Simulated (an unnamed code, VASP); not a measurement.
**Two plane-wave programs on Zn**

```xyz
2
Lattice="2.6339 0.0000 0.0000 -1.3170 2.2810 0.0000 0.0000 0.0000 4.8989" Properties=species:S:1:pos:R:3 pbc="T T T"
Zn    1.3170    0.7603    3.6742
Zn    0.0000    1.5207    1.2247
```

Alike in both runs: functional PBEsol-based screened hybrid with a share of 0.25 of exact exchange and HFSCREEN = 0.207; k mesh 7 × 7 × 4; occupations methfessel-paxton of order 1, width 0.01 eV; no spin polarisation.

```csv
,VASP,unnamed code
version,VASP 6.6.1,unnamed code
potentials or method,"VASP PAW PBE potentials, release 64 (Zn)",SPMS NC
plane-wave cutoff (eV),520,816
valence electrons in the cell,24,40
task,single point,density of states
```

VASP gave:

- gap on the k mesh at the Fermi level (eV): none
- pressure (GPa): -1.4
- traceless stress, the component that is largest in VASP (GPa): 0.80

Task: Which values does the unnamed code return?

Result: gap on the k mesh at the Fermi level (eV): none; pressure (GPa): -2.3; traceless stress, the component that is largest in VASP (GPa): 1.27.

VASP's potentials were made for PBE, not for PBEsol-based screened hybrid. A gap of «none» marks a metal or a gap that the smearing closes. VASP's potentials hold 24 valence electrons a cell and the unnamed code's 40, so a difference there can come from the potentials and not from the codes.

The k mesh is coarse, so the values compare programs but aren't converged.

Time and hardware:

- unnamed code: 58 s of wall time on 1 thread of an Arm Neoverse V1, started by `dft run input.yaml --threads 1 --pin off --max-ram 2560MiB --backend cpu --events-out ev --progress --plain --runs-dir out`.

Each time is that of a single run on a host shared with other jobs, which can slow it. A run may also have computed things that aren't shown. The unnamed code was a development build. These times show the scale of the cost.
